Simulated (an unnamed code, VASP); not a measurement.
Two plane-wave programs on Ta2Si

```
Ta Si
1.0
    -3.08776    3.08776    2.52364
     3.08776   -3.08776    2.52364
     3.08776    3.08776   -2.52364
Ta Si
4 2
Direct
  0.66359 0.83641 0.50000
  0.83641 0.33641 0.17281
  0.33755 0.17750 0.51889
  0.16359 0.66359 0.82719
  0.25000 0.25000 0.00000
  0.75000 0.75000 0.00000
```

Alike in both runs: task single point; functional PBEsol; k mesh 10 × 10 × 10; occupations gaussian, width 0.05 eV; no spin polarisation.

|  | VASP | unnamed code |
| --- | --- | --- |
| version | VASP 6.6.1 | unnamed code |
| potentials or method | VASP PAW PBE potentials, release 64 (Ta_pv, Si), cutoff 520 eV | scalar-relativistic, plane waves, PAW |
| valence electrons in the cell | 52 | 60 |

The unnamed code gave:

```
gap on the k mesh at the Fermi level (eV)                     : none
pressure (GPa)                                                : -2.5
traceless stress, the component that is largest in VASP (GPa) : -1.90
rms of the force components (eV/Å)                            : 0.447
```

Estimate VASP's values.

gap on the k mesh at the Fermi level (eV): none; pressure (GPa): -2.3; traceless stress, the component that is largest in VASP (GPa): -1.89; rms of the force components (eV/Å): 0.450.

VASP's potentials were made for PBE, not for PBEsol. Atom by atom the forces differ by 0.004 eV/Å (rms over components). A gap of «none» marks a metal or a gap that the smearing closes. VASP's potentials hold 52 valence electrons a cell and the unnamed code's 60, so a difference there can come from the potentials and not from the codes.

Spin-orbit coupling is off throughout.

Cost of the runs:

|  | VASP | unnamed code |
| --- | --- | --- |
| wall time | not given | 139 s |
| run on | 1 core | 2 threads |
| processor | virtual AMD Turin | Arm Neoverse V1 |
| launch command | `mpirun -np 1 vasp_std > vasp.out` | `dft run input.yaml --threads 2 --pin off --max-ram 4096MiB --backend cpu --events-out ev --progress --plain --runs-dir out` |

Each time is that of a single run on a shared host, so it is rough. A time includes anything else that the run computed. The unnamed code was a development build. These times show the scale of the cost.
